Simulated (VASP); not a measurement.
# HN2Cl in VASP: a series of runs

HN2Cl is run at these levels: PBEsol; tasks: single point.

Program: VASP 6.6.1. These are calculated values, not measurements. Logs are shortened: lines on timing, memory, paths and dates and some standing lists are left out, and cuts for length are marked.

**1. The cell of the first run**

The cell holds a disordered packing, 20 atoms: a = 8.432 Å, b = 8.432 Å, c = 8.432 Å, α = 90.00°, β = 90.00°, γ = 90.00°.

**2. Single point, PBEsol**

The input, INCAR:

```
ALGO = Normal
EDIFF = 1E-6
ENCUT = 520
GGA = PS
ISIF = 2
ISMEAR = -1
LASPH = True
LCHARG = True
LELF = True
LREAL = Auto
LVHAR = True
LWAVE = False
NBANDS = 61
NELM = 100
PREC = Accurate
SIGMA = 0.05
```

The input, KPOINTS:

```
k-points
0
Gamma
  1 1 1
```

The input, POSCAR:

```
HN2Cl
1.0
    8.4319830000      0.0000000000      0.0000000000
    0.0000000000      8.4319830000      0.0000000000
    0.0000000000      0.0000000000      8.4319830000
N Cl H
10 5 5
Direct
    0.0967515453      0.9150115991      0.3756557393
    0.0904787906      0.8817919618      0.5017026363
    0.7640928018      0.1917048641      0.4827556456
    0.7154642168      0.0740596033      0.4536855801
    0.3343711590      0.2317908814      0.6605044048
    0.4366407968      0.2046722483      0.7369803758
    0.4401650990      0.6316048192      0.6666661324
    0.4362667776      0.6784588345      0.5449532147
    1.0411603791      0.4746204911      0.9097397277
    1.1097709633      0.5255063885      1.0085179641
    0.4618436309      0.3853786672      0.2268557037
    0.1434618956      0.0738180610     -0.0031946131
    0.7796457771      0.6229041706      0.2820358710
    0.4608462157      0.7614858737      0.0858499682
    0.8022734339      0.8176719787      0.8063484919
    0.5992317954      0.4538404440      0.2640018356
    0.1209974665     -0.0035308149      0.1282860888
    0.6708133611      0.7052577778      0.2014658086
    0.4292671625      0.6120972409      0.1252568836
    0.9438662318      0.8422813096      0.7510107408
```

Potentials or basis: VASP PAW PBE potentials, release 64 (N, Cl, H).

Started as:

```
$ cat potpaw_PBE.64/N/POTCAR potpaw_PBE.64/Cl/POTCAR potpaw_PBE.64/H/POTCAR > POTCAR
$ mpirun -np 1 vasp_gam > vasp.out
```

OUTCAR:

```text
EDIFF = 1E-6
   ENCUT = 520
   GGA = PS
   ISIF = 2
   ISMEAR = -1
   LASPH = True
   LREAL = Auto
   NELM = 100
   PREC = Accurate

 ion  position               nearest neighbor table
   1  0.097  0.915  0.376-   2 1.10
   2  0.090  0.882  0.502-   1 1.10
   3  0.764  0.192  0.483-   4 1.10
   4  0.715  0.074  0.454-   3 1.10
   5  0.334  0.232  0.661-   6 1.10
   6  0.437  0.205  0.737-   5 1.10
   7  0.440  0.632  0.667-   8 1.10
   8  0.436  0.678  0.545-   7 1.10
   9  0.041  0.475  0.910-  10 1.10
  10  0.110  0.526  0.009-   9 1.10
  11  0.462  0.385  0.227-  16 1.33
  12  0.143  0.074  0.997-  17 1.30
  13  0.780  0.623  0.282-  18 1.34
  14  0.461  0.761  0.086-  19 1.33
  15  0.802  0.818  0.806-  20 1.30
  16  0.599  0.454  0.264-  11 1.33
  17  0.121  0.996  0.128-  12 1.30
  18  0.671  0.705  0.201-  13 1.34
  19  0.429  0.612  0.125-  14 1.33
  20  0.944  0.842  0.751-  15 1.30

  LATTYP: Found a simple cubic cell.
 ALAT       =     8.4319830000

  Lattice vectors:

 A1 = (   8.4319830000,   0.0000000000,   0.0000000000)
 A2 = (   0.0000000000,   8.4319830000,   0.0000000000)
 A3 = (   0.0000000000,   0.0000000000,   8.4319830000)

Analysis of symmetry for initial positions (statically):
=====================================================================
 Subroutine PRICEL returns:
 Original cell was already a primitive cell.

 Routine SETGRP: Setting up the symmetry group for a
 simple cubic supercell.

 Subroutine GETGRP returns: Found  1 space group operations
 (whereof  1 operations were pure point group operations)
 out of a pool of 48 trial point group operations.

The static configuration has the point symmetry C_1 .

Analysis of symmetry for dynamics (positions and initial velocities):
=====================================================================
 Subroutine PRICEL returns:
 Original cell was already a primitive cell.

 Routine SETGRP: Setting up the symmetry group for a
 simple cubic supercell.

 Subroutine GETGRP returns: Found  1 space group operations
 (whereof  1 operations were pure point group operations)
 out of a pool of 48 trial point group operations.

The dynamic configuration has the point symmetry C_1 .

 Subroutine INISYM returns: Found  1 space group operations
 (whereof  1 operations are pure point group operations),
 and found     1 'primitive' translations

----------------------------------------------------------------------------------------

                                     Primitive cell

  volume of cell :     599.5000

  direct lattice vectors                    reciprocal lattice vectors
     8.431983000  0.000000000  0.000000000     0.118596065  0.000000000  0.000000000
     0.000000000  8.431983000  0.000000000     0.000000000  0.118596065  0.000000000
     0.000000000  0.000000000  8.431983000     0.000000000  0.000000000  0.118596065

  length of vectors
     8.431983000  8.431983000  8.431983000     0.118596065  0.118596065  0.118596065

  position of ions in fractional coordinates (direct lattice)
     0.096751545  0.915011599  0.375655739
     0.090478791  0.881791962  0.501702636
     0.764092802  0.191704864  0.482755646
     0.715464217  0.074059603  0.453685580
     0.334371159  0.231790881  0.660504405
     0.436640797  0.204672248  0.736980376
     0.440165099  0.631604819  0.666666132
     0.436266778  0.678458834  0.544953215
     0.041160379  0.474620491  0.909739728
     0.109770963  0.525506388  0.008517964
     0.461843631  0.385378667  0.226855704
     0.143461896  0.073818061  0.996805387
     0.779645777  0.622904171  0.282035871
     0.460846216  0.761485874  0.085849968
     0.802273434  0.817671979  0.806348492
     0.599231795  0.453840444  0.264001836
     0.120997467  0.996469185  0.128286089
     0.670813361  0.705257778  0.201465809
     0.429267162  0.612097241  0.125256884
     0.943866232  0.842281310  0.751010741

  ion indices of the primitive-cell ions
   primitive index   ion index
                 1           1
                 2           2
                 3           3
                 4           4
                 5           5
                 6           6
                 7           7
                 8           8
                 9           9
                10          10
                11          11
                12          12
                13          13
                14          14
                15          15
                16          16
                17          17
                18          18
                19          19
                20          20

----------------------------------------------------------------------------------------

 KPOINTS: k-points

Automatic generation of k-mesh.
 Grid dimensions read from file:
 generate k-points for:    1    1    1

 Generating k-lattice:

  Cartesian coordinates                     Fractional coordinates (reciprocal lattice)
     0.118596065  0.000000000  0.000000000     1.000000000  0.000000000  0.000000000
     0.000000000  0.118596065  0.000000000     0.000000000  1.000000000  0.000000000
     0.000000000  0.000000000  0.118596065     0.000000000  0.000000000  1.000000000

  Length of vectors
     0.118596065  0.118596065  0.118596065

  Shift w.r.t. Gamma in fractional coordinates (k-lattice)
     0.000000000  0.000000000  0.000000000

 Subroutine IBZKPT returns following result:
 ===========================================

 Found      1 irreducible k-points:

 Following reciprocal coordinates:
            Coordinates               Weight
  0.000000  0.000000  0.000000      1.000000
   k-points           NKPTS =      1   k-points in BZ     NKDIM =      1   number of bands    NBANDS=     61
   number of dos      NEDOS =    301   number of ions     NIONS =     20
   total plane-waves  NPLWV = 262144
   dimension x,y,z NGX =    64 NGY =   64 NGZ =   64
   dimension x,y,z NGXF=   128 NGYF=  128 NGZF=  128
   ions per type =              10   5   5
   NGX,Y,Z   is equivalent  to a cutoff of  12.62, 12.62, 12.62 a.u.
   NGXF,Y,Z  is equivalent  to a cutoff of  25.24, 25.24, 25.24 a.u.
 SYSTEM =  unknown system
   PREC   = accura    normal or accurate (medium, high low for compatibility)
   ISTART =      0    job   : 0-new  1-cont  2-samecut
   ICHARG =      2    charge: 1-file 2-atom 10-const
   ISPIN  =      1    spin polarized calculation?
   LNONCOLLINEAR =      F non collinear calculations
   LSORBIT =      F    spin-orbit coupling
   LASPH  =      T    aspherical Exc in radial PAW
   ENCUT  =  520.0 eV  38.22 Ry    6.18 a.u.  15.68 15.68 15.68*2*pi/ulx,y,z
   NELM   =    100;   NELMIN=  2; NELMDL= -5     # of ELM steps
   EDIFF  = 0.1E-05   stopping-criterion for ELM
   LREAL  =      T    real-space projection
   EDIFFG = 0.1E-04   stopping-criterion for IOM
   NSW    =      0    number of steps for IOM
   IBRION =     -1    ionic relax: 0-MD 1-quasi-New 2-CG
   NFREE  =      0    steps in history (QN), initial steepest desc. (CG)
   ISIF   =      2    stress and relaxation
   ISYM   =      2    0-nonsym 1-usesym 2-fastsym
   POTIM  = 0.5000    time-step for ionic-motion
   TEBEG  =    0.0;   TEEND  =   0.0 temperature during run
   PSTRESS=    0.0 pullay stress
   NELECT =      90.0000    total number of electrons
   NUPDOWN=      -1.0000    fix difference up-down
   EMIN   =  10.00;   EMAX   =-10.00  energy-range for DOS
   EFERMI =   0.00;   METHOD = LEGACY
   ISMEAR =    -1;   SIGMA  =   0.05  broadening in eV -4-tet -1-fermi 0-gaus
   EFERMI_NEDOS =   21; number of points for ismear=-14 and -15
   IALGO  =     38    algorithm
   IMIX   =      4    mixing-type and parameters
     AMIX     =   0.40;   BMIX     =  1.00
     AMIX_MAG =   1.60;   BMIX_MAG =  1.00
  volume/ion in A,a.u.               =      29.97       202.28
  Fermi-wavevector in a.u.,A,eV,Ry     =   0.870080  1.644213 10.300148  0.757040
  Thomas-Fermi vector in A             =   1.988994
   LORBIT       =      0    0 simple, 1 ext, 2 COOP (PROOUT), +10 PAW based schemes
   GGA     = PS    functional components
   LHFCALC =     F    Hartree Fock is set to
   AEXX    =    0.0000 exact exchange contribution
   IVDW    =     0    specifies the selected vdW correction
   LEPSILON=     F    determine dielectric tensor
   LRPA    =     F    only Hartree local field effects (RPA)
 non-spin polarized calculation
  energy-cutoff  :      520.00
  volume of cell :      599.50
 maximum number of plane-waves:      8068
 NGX is ok and might be reduce to    64

 number of electron      89.9999999 magnetization

 Free energy of the ion-electron system (eV)
  ---------------------------------------------------
  ext. energy  EPLUGINS =         0.00000000
  ---------------------------------------------------
  free energy    TOTEN  =      -116.53118507 eV

  energy without entropy =     -116.53118507  energy(sigma->0) =     -116.53118507

 E-fermi :  -3.4825     XC(G=0):  -5.3842

 val. band max:       -4.7249726723   @ k =   0.0000   0.0000   0.0000
 cond. band min:       0.2733990744   @ k =   0.0000   0.0000   0.0000
 fundamental gap:      4.9983717467
 Fermi energy:        -3.4824641166

 k-point     1 :       0.0000    0.0000    0.0000
  band No.  band energies     occupation
      1     -25.9994      2.00000
      2     -25.4054      2.00000
      3     -25.3405      2.00000
      4     -25.3286      2.00000
      5     -25.2242      2.00000
      6     -18.7355      2.00000
      7     -18.1161      2.00000
      8     -18.0925      2.00000
      9     -18.0212      2.00000
     10     -17.9424      2.00000
     11     -11.2492      2.00000
     12     -10.4590      2.00000
     13     -10.3980      2.00000
     14     -10.3819      2.00000
     15     -10.3155      2.00000
     16      -9.3737      2.00000
     17      -9.3245      2.00000
     18      -9.0641      2.00000
     19      -8.9617      2.00000
     20      -8.9539      2.00000
     21      -8.9041      2.00000
     22      -8.8169      2.00000
     23      -8.7685      2.00000
     24      -8.7037      2.00000
     25      -8.6687      2.00000
     26      -8.5876      2.00000
     27      -8.5759      2.00000
     28      -8.5326      2.00000
     29      -8.5228      2.00000
     30      -8.3960      2.00000
     31      -7.7176      2.00000
     32      -7.2768      2.00000
     33      -7.1732      2.00000
     34      -7.1041      2.00000
     35      -7.0851      2.00000
     36      -5.5381      2.00000
     37      -5.5036      2.00000
     38      -5.3689      2.00000
     39      -5.3150      2.00000
     40      -5.1919      2.00000
     41      -5.1622      2.00000
     42      -5.0627      2.00000
     43      -4.9066      2.00000
     44      -4.8386      2.00000
     45      -4.7250      2.00000
     46       0.2734      0.00000
     47       0.3160      0.00000
     48       0.8330      0.00000
     49       0.8845      0.00000
     50       0.8950      0.00000
     51       0.9822      0.00000
     52       1.0329      0.00000
     53       1.0676      0.00000
     54       1.1020      0.00000
     55       1.1637      0.00000
     56       1.8891      0.00000
     57       2.4909      0.00000
 [bands above 57 left out]

------------------------ aborting loop because EDIFF is reached ----------------------------------------

  FORCE on cell =-STRESS in cart. coord.  units (eV):
  Direction    XX          YY          ZZ          XY          YZ          ZX
  --------------------------------------------------------------------------------------
  -------------------------------------------------------------------------------------
  Total        1.4881727      2.1474353      4.6056132      0.5087509     -0.4112247      1.7271089
  in kB        3.9771753      5.7390698     12.3086062      1.3596483     -1.0990075      4.6157378
  external PRESSURE =       7.3416171 kB  Pullay stress =       0.0000000 kB

 VOLUME and BASIS-vectors are now :
 -----------------------------------------------------------------------------
  energy-cutoff  :      520.00
  volume of cell :      599.50
      direct lattice vectors                 reciprocal lattice vectors
     8.431983000  0.000000000  0.000000000     0.118596065  0.000000000  0.000000000
     0.000000000  8.431983000  0.000000000     0.000000000  0.118596065  0.000000000
     0.000000000  0.000000000  8.431983000     0.000000000  0.000000000  0.118596065

 POSITION                                       TOTAL-FORCE (eV/Angst)
 -----------------------------------------------------------------------------------
      0.81581      7.71536      3.16752         0.102259      0.404055     -1.594404
      0.76292      7.43525      4.23035        -0.084639     -0.398312      1.591322
      6.44282      1.61645      4.07059         0.630886      1.548175      0.365124
      6.03278      0.62447      3.82547        -0.630370     -1.545378     -0.384090
      2.81941      1.95446      5.56936        -1.369209      0.350308     -1.030817
      3.68175      1.72579      6.21421         1.372260     -0.353585      1.019152
      3.71146      5.32568      5.62132         0.055651     -0.663652      1.726425
      3.67859      5.72075      4.59504        -0.059844      0.664511     -1.724231
      0.34706      4.00199      7.67091        -0.858279     -0.634466     -1.258057
      0.92559      4.43106      0.07182         0.858326      0.635913      1.249194
      3.89426      3.24951      1.91284         0.064508      0.028538      0.018325
      1.20967      0.62243      8.40505        -0.038377     -0.105522      0.165309
      6.57396      5.25232      2.37812        -0.066469      0.048540     -0.046388
      3.88585      6.42084      0.72389        -0.017581     -0.062119      0.009163
      6.76476      6.89460      6.79912         0.199180      0.029647     -0.074915
      5.05271      3.82677      2.22606        -0.076190     -0.032206     -0.022875
      1.02025      8.40221      1.08171         0.034029      0.078226     -0.151862
      5.65629      5.94672      1.69876         0.070859     -0.057443      0.056035
      3.61957      5.16119      1.05616         0.019269      0.076242     -0.013449
      7.95866      7.10210      6.33251        -0.206269     -0.011473      0.101039
 -----------------------------------------------------------------------------------
    total drift:                               -0.001749     -0.000390      0.002273

  FREE ENERGIE OF THE ION-ELECTRON SYSTEM (eV)
  ---------------------------------------------------
  free  energy   TOTEN  =      -116.5311850651 eV

  energy  without entropy=     -116.5311850651  energy(sigma->0) =     -116.53118507
```

Wall time 64 s (1 thread of Intel Xeon 6975P-C (Granite Rapids), shared host); peak memory 0.54 GiB.

Results:

```
Free energy   : -116.5312 eV
Pressure      : 0.7 GPa
Largest force : 1.850 eV/Å
```

Forces in eV/Å, atoms in the order of the input:
```
N    0.102  0.404 -1.594
N   -0.085 -0.398  1.591
N    0.631  1.548  0.365
N   -0.630 -1.545 -0.384
N   -1.369  0.350 -1.031
N    1.372 -0.354  1.019
N    0.056 -0.664  1.726
N   -0.060  0.665 -1.724
N   -0.858 -0.634 -1.258
N    0.858  0.636  1.249
Cl   0.065  0.029  0.018
Cl  -0.038 -0.106  0.165
Cl  -0.066  0.049 -0.046
Cl  -0.018 -0.062  0.009
Cl   0.199  0.030 -0.075
H   -0.076 -0.032 -0.023
H    0.034  0.078 -0.152
H    0.071 -0.057  0.056
H    0.019  0.076 -0.013
H   -0.206 -0.011  0.101
```

Stress tensor (GPa, compression positive):
```
 0.40  0.14  0.46
 0.14  0.57 -0.11
 0.46 -0.11  1.23
```

Levels at points of the mesh, in eV from the Fermi level:
| k point | band 41 | band 42 | band 43 | band 44 | band 45 | band 46 | band 47 | band 48 | band 49 | band 50 |
| --- | --- | --- | --- | --- | --- | --- | --- | --- | --- | --- |
| (0.00, 0.00, 0.00) | -1.68 | -1.58 | -1.42 | -1.36 | -1.24 | 3.76 | 3.80 | 4.32 | 4.37 | 4.38 |

Caveat: the k points lie up to 0.75 Å⁻¹ apart; the standard files for N, O and F lose accuracy on very short bonds; the PAW data sets were made with another functional, which shifts forces and pressure a little.

**3. Single point, PBEsol**

The input, INCAR:

```
PREC = Accurate
ENCUT = 520
EDIFF = 1E-6
ISMEAR = -1
SIGMA = 0.05
LREAL = Auto
LASPH = True
NELM = 80
ALGO = Normal
ISIF = 2
LWAVE = False
LCHARG = True
GGA = PS
LELF = True
LVHAR = True
NBANDS = 61
```

The input, KPOINTS:

```
regular mesh
0
Gamma
  1 1 1
```

The input, POSCAR:

```
HN2Cl
1.0
    8.4319830000      0.0000000000      0.0000000000
    0.0000000000      8.4319830000      0.0000000000
    0.0000000000      0.0000000000      8.4319830000
N Cl H
10 5 5
Direct
    0.1256643900      0.9108296352      0.3637222703
    0.1233043283      0.8452578711      0.4780132977
    0.7564649976      0.1925881492      0.5115522648
    0.7741713901      0.0759963582      0.4414619906
    0.3096780437      0.2095592460      0.6691189961
    0.4324131109      0.2000359820      0.7078880496
    0.4112911518      0.6071881312      0.6593703996
    0.3823418524      0.6072948676      0.5308597041
    1.0327582492      0.4929682614      0.9159648448
    1.1124310853      0.5129042599      1.0117667457
    0.4711110067      0.3925885524      0.2314639391
    0.1180861015      0.0770637227     -0.0112429069
    0.7630707984      0.6262939572      0.2677780541
    0.4188338615      0.7846552822      0.1017435638
    0.8170794462      0.8375135481      0.7991358616
    0.4547210306      0.5118368953      0.3302070225
    0.1289495010      0.0939636619      0.1411055976
    0.7028832957      0.6127621462      0.1215135277
    0.3678968518      0.6389362977      0.0560959385
    0.7923284475      0.7770532744      0.6581844389
```

Potentials or basis: VASP PAW PBE potentials, release 64 (N, Cl, H).

Started as:

```
$ cat potpaw_PBE.64/N/POTCAR potpaw_PBE.64/Cl/POTCAR potpaw_PBE.64/H/POTCAR > POTCAR
$ mpirun -np 1 vasp_gam > vasp.out
```

Run time: 64 s. Hardware: 1 thread of Intel Xeon 6975P-C (Granite Rapids), shared host; peak memory 0.54 GiB.

It converged, with:

```yaml
Free_energy: -115.5433 eV
Pressure: 0.4 GPa
Largest_force: 8.710 eV/Å
```

Forces on the atoms (eV/Å):
```
N   -0.007  0.091  0.048
N   -0.031 -0.017 -0.022
N    0.766 -4.891 -3.005
N   -0.756  4.932  2.987
N   -3.712  0.274 -1.208
N    3.713 -0.297  1.193
N   -0.028  0.024  0.162
N    0.088  0.048  0.010
N   -5.522 -1.391 -6.591
N    5.522  1.406  6.542
Cl  -0.343 -0.094  0.113
Cl  -0.055  0.094  0.166
Cl   0.019  0.065 -1.014
Cl  -0.486 -1.331 -0.576
Cl  -0.115 -0.242 -0.559
H    0.020 -0.344 -0.337
H    0.004 -0.103 -0.169
H    0.395  0.191  1.173
H    0.433  1.363  0.530
H    0.096  0.223  0.559
```

Stress tensor (GPa, compression positive):
```
 2.23  0.25  1.47
 0.25 -1.48 -0.84
 1.47 -0.84  0.43
```

Levels at points of the mesh, in eV from the Fermi level:
```
           k point  band 43  band 44  band 45  band 46  band 47  band 48
(0.00, 0.00, 0.00)    -1.59    -1.29    -1.25     3.12     3.34     3.46
```

Caveat: the k points lie up to 0.75 Å⁻¹ apart; the standard files for N, O and F lose accuracy on very short bonds; the PAW data sets were made with another functional, which shifts forces and pressure a little.
